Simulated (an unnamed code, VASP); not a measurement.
# Two plane-wave programs on Al2BC3

```
CELL_PARAMETERS angstrom
3.52920 0.00000 0.00000
-1.76460 3.05638 0.00000
0.00000 0.00000 7.06846
ATOMIC_POSITIONS crystal
Al 0.66667 0.33333 0.23765
Al 0.66667 0.33333 0.76235
B 0.00000 0.00000 0.00000
C 0.00000 0.00000 0.50000
C 0.33333 0.66667 0.00000
C 0.33333 0.66667 0.50000
```

Change from the starting cell: species swapped into the Ce2CoSi3 type (P-6m2, No. 187).

Alike in both runs: task relaxation of cell and atoms; functional PBE; k mesh 6 × 6 × 4; occupations gaussian, width 0.1 eV; no spin polarisation.

```csv
,VASP,unnamed code
version,VASP 6.6.1,unnamed code
potentials or method,"VASP PAW PBE potentials, release 64 (Al, B_h, C_h), cutoff 910 eV","scalar-relativistic, plane waves, PAW"
valence electrons in the cell,21,21
```

```csv
,VASP,unnamed code,unnamed code less VASP
"gap on the k mesh at the Fermi level, each at its own relaxed structure (eV)",none,none,-
relaxed volume (Å³/atom),9.82,11.33,+1.505
relaxed length of the cell vector where the two differ most in proportion (Å),9.787,11.338,+1.5517
```

A gap of «none» marks a metal or a gap that the smearing closes. One of these differences is far larger than is usual between the two programs; its cause wasn't traced.

Noted on VASP's run: the cutoff is under 1.25 times that of the potentials, so the pressure is a little rough; the volume moved by over 15 %.

Run times:

- unnamed code: 149 s of wall time on 1 thread of an Intel Xeon at 2.5 GHz (Skylake/Cascade Lake), started by `dft run input.yaml --threads 1 --pin off --max-ram 2560MiB --backend cpu --events-out ev --progress --plain --runs-dir out`.

Each time is that of a single run on a shared host, so it is rough. The unnamed code's time covers its whole relaxation, of 24 steps. The unnamed code was a development build. These times show the scale of the cost.
